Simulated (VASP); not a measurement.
A run of VASP 6.6.1 is set up as follows.

File INCAR:

```
PREC = Accurate
ENCUT = 500
EDIFF = 1E-6
ISMEAR = 1
SIGMA = 0.05
LREAL = False
LASPH = True
NELM = 120
ALGO = Normal
ISIF = 2
LWAVE = False
LCHARG = True
GGA = CA
LELF = True
LVHAR = True
NBANDS = 20
GGA_COMPAT = False
```

KPOINTS

```
Automatic mesh
0
Gamma
  10 10 6
```

POSCAR

```
Tc
1.0
    2.7083949007      0.0000000000      0.0000000000
   -1.3541974503      2.3455387875      0.0000000000
    0.0000000000      0.0000000000      4.3349860034
Tc
2
Direct
    0.3333333333      0.6666666667      0.2500000000
    0.6666666667      0.3333333333      0.7500000000
```

Potentials or basis: VASP PAW LDA potentials, release 64 (Tc_pv).

Command:

```sh
$ cat potpaw_LDA.64/Tc_pv/POTCAR > POTCAR
$ mpirun -np 1 vasp_std > vasp.out
```

Problem. What does it give for the band gap on the k mesh?

Solution. Zero (bands 13 and 14 overlap by 3.33 eV).

Problem. Estimate the pressure.

Solution. -0.1 GPa.

Stress tensor (GPa, compression positive):
```
-0.01  0.00  0.00
 0.00 -0.01  0.00
 0.00  0.00 -0.16
```

The LDA single point behind this (2 atoms in its input) took 20 s on one MPI rank of Intel Xeon 8481C. The host was shared, so the time is rough.
